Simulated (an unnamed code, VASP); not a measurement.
# One calculation of Si4N, two programs

INCAR

```
SYSTEM = Si4N
ALGO = Normal
DIPOL = 0.5 0.5 0.327
EDIFF = 1E-6
ENCUT = 520
GGA = PE
IDIPOL = 3
ISIF = 2
ISMEAR = 0
ISPIN = 2
IVDW = 12
LASPH = .True.
LCHARG = .False.
LDIPOL = .True.
LORBIT = 11
LREAL = .False.
LWAVE = .False.
MAGMOM = 0 0 0 0 3
NBANDS = 22
NELM = 150
PREC = Accurate
SIGMA = 0.05
```

Contents of KPOINTS:

```
k-points
0
Gamma
  7 7 1
  0 0 0
```

File POSCAR:

```
Si4N
1.0
    3.8333442755      0.0000000000      0.0000000000
    0.0000000000      3.8333442755      0.0000000000
    0.0000000000      0.0000000000     21.1034818114
Si N
4 1
Direct
    0.0000000000      0.5000000000      0.1895421825
    0.0000000000      0.0000000000      0.2537634269
    0.5000000000      0.0000000000      0.3207061922
    0.5000000000      0.5000000000      0.3839879070
    1.0000000000      0.5000000000      0.4882361074
```

Input for the unnamed code:

```yaml
crystal:
  lattice:
    - [3.8333442755, 0.0, 0.0]
    - [0.0, 3.8333442755, 0.0]
    - [0.0, 0.0, 21.1034818114]
  atoms:
    - { symbol: Si, position: [0.0, 0.5, 0.1895421825] }
    - { symbol: Si, position: [0.0, 0.0, 0.2537634269] }
    - { symbol: Si, position: [0.5, 0.0, 0.3207061922] }
    - { symbol: Si, position: [0.5, 0.5, 0.383987907] }
    - { symbol: "N", position: [1.0, 0.5, 0.4882361074], spin: 3.0 }
basis:
  ecutwfc: 420
kpoints:
  mp_grid: { grid: [7, 7, 1] }
hamiltonian:
  xc: pbe
  pseudopotentials: { kind: paw, paw: { folder: soft_1 } }
  dispersion: d3bj
scf:
  occupations: { method: gaussian, width: 0.05 }
output:
  forces: true
  eigenvalues: true
  populations: true
magnetization:
  spin_polarized: true
efield:
  axis: 3
  dipole_correction: true
  ramp_width: 0.04
```

Alike in both runs: task single point; functional PBE; dispersion D3(BJ); k mesh 7 × 7 × 1; occupations gaussian, width 0.05 eV; collinear spin.

|  | VASP | unnamed code |
| --- | --- | --- |
| version | VASP 6.6.1 | unnamed code |
| potentials or method | VASP PAW PBE potentials, release 64 (Si, N) | scalar-relativistic, plane waves, PAW |
| plane-wave cutoff (eV) | 520 | 420 |
| valence electrons in the cell | 21 | 21 |

|  | VASP | unnamed code | unnamed code less VASP |
| --- | --- | --- | --- |
| gap on the k mesh at the Fermi level (eV) | none | none | - |
| rms of the force components (eV/Å) | 0.491 | 0.492 | +0.0013 |
| net moment per atom (μB) | 0.38 | 0.38 | 0.000 |
| size of the moment on the site where the two differ most (μB) | 1.58 | 2.19 | +0.615 |

Site moments also hang on the region over which each program counts them. Atom by atom the forces differ by 0.002 eV/Å (rms over components). A gap of «none» marks a metal or a gap that the smearing closes. The unnamed code's warnings: stability check not made.

How long it took:

|  | unnamed code | VASP |
| --- | --- | --- |
| wall time | 28 s | not given |
| run on | 1 thread | 1 core |
| processor | Arm Neoverse V2 | Intel Xeon 8259CL |
| launch command | `dft run input.yaml --threads 1 --pin off --max-ram 3072MiB --backend cpu --events-out ev --progress --plain --runs-dir out` | `mpirun -np 1 vasp_std > vasp.out` |

Each time is that of a single run on a shared host, so it is rough. A time includes anything else that the run computed. The unnamed code was a development build. These times show the scale of the cost.
